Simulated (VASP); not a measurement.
Here is a VASP 6.6.1 calculation.

File INCAR:

```
SYSTEM = O3F2
ALGO = Normal
EDIFF = 1E-7
ENCUT = 520
GGA = PE
ISIF = 2
ISMEAR = -1
LASPH = .True.
LCHARG = .False.
LREAL = .False.
LWAVE = .False.
NBANDS = 43
NELM = 100
PREC = Accurate
SIGMA = 0.06122561905347299
```

File KPOINTS:

```
k-points
0
Gamma
  12 12 12
  0 0 0
```

Contents of POSCAR:

```
O3F2
1.0
    4.8294061215      0.0000000000      0.0000000000
    0.0000000000      4.8294061215      0.0000000000
    0.0000000000      0.0000000000      4.8294061215
F O
4 6
Direct
    0.2500000000      0.2500000000      0.2500000000
    0.7500000000      0.7500000000      0.2500000000
    0.7500000000      0.2500000000      0.7500000000
    0.2500000000      0.7500000000      0.7500000000
    0.5000000000      0.0000000000      0.0000000000
    0.0000000000      0.5000000000      0.0000000000
    0.0000000000      0.0000000000      0.5000000000
    0.5000000000      0.5000000000      0.0000000000
    0.5000000000      0.0000000000      0.5000000000
    0.0000000000      0.5000000000      0.5000000000
```

Potentials or basis: VASP PAW PBE potentials, release 64 (F, O).

The run is started by

```sh
$ cat potpaw_PBE.64/F/POTCAR potpaw_PBE.64/O/POTCAR > POTCAR
$ mpirun -np 1 vasp_std > vasp.out
```

(1) What does it give for the band gap on the k mesh?

(2) What does it give for the pressure?

Answers

(1) zero (bands 32 and 33 overlap by 0.33 eV).

(2) -0.5 GPa.

Cost: the PBE single point behind this (10 atoms in its input) took 3.8 min (wall time) on one MPI rank of Intel Xeon Platinum 8488C (Sapphire Rapids). The host was shared with other jobs, which can slow a run.
